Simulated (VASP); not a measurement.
Wanted: the native input for a VASP 6.6.1 run.

- Task: single point
- Functional: LDA
- Potentials or basis: VASP PAW LDA potentials, release 64 (Ba_sv, Ti_sv, O)
- Cutoff: 600 eV
- k mesh: 6 × 6 × 6
- Occupations: gaussian, width 0.02 eV
- Spin: no spin polarisation
- Dipole correction: no
- Further INCAR settings: ALGO = Normal; EDIFF = 1e-06; NBANDS = 28

The structure of BaTiO3 lies in POSCAR:

```
BaTiO3
1.0
    2.8273666084      1.6323808724      2.3183934932
   -2.8273666084      1.6323808724      2.3183934932
    0.0000000000     -3.2647617449      2.3183934932
Ba Ti O
1 1 3
Direct
   -0.0042428329     -0.0042428329     -0.0042428329
    0.4836164855      0.4836164855      0.4836164855
    0.5103530059      0.5103530059      0.0191203357
    0.0191203357      0.5103530059      0.5103530059
    0.5103530059      0.0191203357      0.5103530059
```

These files were run (other wordings do the same):

INCAR

```
PREC = Accurate
ENCUT = 600
EDIFF = 1E-6
ISMEAR = 0
SIGMA = 0.02
LREAL = F
LASPH = T
NELM = 120
ALGO = Normal
ISIF = 2
LWAVE = F
LCHARG = F
GGA = CA
NBANDS = 28
GGA_COMPAT = F
```

KPOINTS

```
regular mesh
0
Gamma
  6 6 6
```

Potentials or basis: VASP PAW LDA potentials, release 64 (Ba_sv, Ti_sv, O).

Run with:

```console
$ cat potpaw_LDA.64/Ba_sv/POTCAR potpaw_LDA.64/Ti_sv/POTCAR potpaw_LDA.64/O/POTCAR > POTCAR
$ mpirun -np 1 vasp_std > vasp.out
```

It gave:

```yaml
Pressure: -3.5 GPa
Largest_force: 0.128 eV/Å
Band_gap_on_the_k_mesh: 2.40 eV (least direct gap 2.83 eV)
```

Caveat: the cell stands under tension; spin-orbit coupling is left out, which moves the levels of the heavy elements.

Run time: 23 s on 1 thread of Intel Xeon 8481C, with other jobs on the host, peak memory 0.2 GiB.
